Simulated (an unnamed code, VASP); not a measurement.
## BN: VASP beside the unnamed code

POSCAR

```
BN
1.0
    0.0000000000      1.8130010000      1.8130010000
    1.8130010000      0.0000000000      1.8130010000
    1.8130010000      1.8130010000      0.0000000000
B N
1 1
Direct
   -0.0292515054      0.0292515054      0.0000000000
    0.7500000000      0.7500000000      0.7500000000
```

File INCAR.step1:

```
SYSTEM = BN
ALGO = Normal ; EDIFF = 1E-5
ENCUT = 1460 ; GGA = PE
GGA_COMPAT = .FALSE. ; ISMEAR = 0
LASPH = .TRUE. ; LCHARG = .FALSE.
LREAL = .FALSE. ; LWAVE = .TRUE.
NBANDS = 11 ; NELM = 120
PREC = Accurate ; SIGMA = 0.05
```

File INCAR.step2:

```
SYSTEM = BN
ALGO = Normal ; EDIFF = 1E-6
ENCUT = 1460 ; GGA_COMPAT = .FALSE.
ISIF = 2 ; ISMEAR = 0
ISTART = 1 ; LASPH = .TRUE.
LCHARG = .FALSE. ; LMIXTAU = .TRUE.
LREAL = .FALSE. ; LWAVE = .FALSE.
METAGGA = R2SCAN ; NBANDS = 11
NELM = 120 ; PREC = Accurate
SIGMA = 0.05
```

Contents of KPOINTS:

```
k-points
0
G
  12 12 12
  0 0 0
```

Input for the unnamed code:

```yaml
crystal:
  lattice:
    - [0.0, 1.813001, 1.813001]
    - [1.813001, 0.0, 1.813001]
    - [1.813001, 1.813001, 0.0]
  atoms:
    - { symbol: B, position: [-0.0292515054, 0.0292515054, 0.0] }
    - { symbol: "N", position: [0.75, 0.75, 0.75] }
basis:
  ecutwfc: 500
kpoints:
  mp_grid: { grid: [12, 12, 12] }
hamiltonian:
  xc: r2scan
scf:
  occupations: { method: gaussian, width: 0.05 }
output:
  forces: true
  stress: true
  eigenvalues: true
```

Change from the starting cell: all B atoms moved +0.075 Å, as atom 1 along Cartesian [1 -1 0].

Alike in both runs: task single point; functional r2SCAN; k mesh 12 × 12 × 12; occupations gaussian, width 0.05 eV; no spin polarisation.

|  | VASP | unnamed code |
| --- | --- | --- |
| version | VASP 6.6.1 | unnamed code |
| potentials or method | VASP PAW PBE potentials, release 64 (B_h, N_h) | scalar-relativistic, plane waves, PAW |
| plane-wave cutoff (eV) | 1460 | 500 |
| valence electrons in the cell | 8 | 8 |

VASP gave:

| Item | Value |
| --- | --- |
| gap on the k mesh at the Fermi level (eV) | 4.28 |
| least direct gap on the mesh (eV) | 8.43 |
| pressure (GPa) | -4.0 |
| traceless stress, the component that is largest in VASP (GPa) | -1.77 |
| rms of the force components (eV/Å) | 1.036 |

Problem. Estimate the unnamed code's values.

Solution. gap on the k mesh at the Fermi level (eV): 4.28; least direct gap on the mesh (eV): 8.45; pressure (GPa): -3.5; traceless stress, the component that is largest in VASP (GPa): -1.76; rms of the force components (eV/Å): 1.034.

VASP's potentials were made for PBE, not for r2SCAN. Atom by atom the forces differ by 0.003 eV/Å (rms over components). The functional is the same, so the differences come from potentials, cutoffs and numerics.

How long it took:

|  | VASP | unnamed code |
| --- | --- | --- |
| wall time | not given | 19 s |
| run on | 1 core | 1 thread |
| processor | Intel Xeon 6975P-C (Granite Rapids) | Intel Xeon at 2.5 GHz (Skylake/Cascade Lake) |
| launch command | `mpirun -np 1 vasp_std > vasp.out` | `dft run input.yaml --threads 1 --pin off --max-ram 2560MiB --backend cpu --events-out ev --progress --plain --runs-dir out` |

Each run was timed once on a shared host, so it is rough. A time includes anything else that the run computed. The unnamed code was a development build. These times show the scale of the cost.
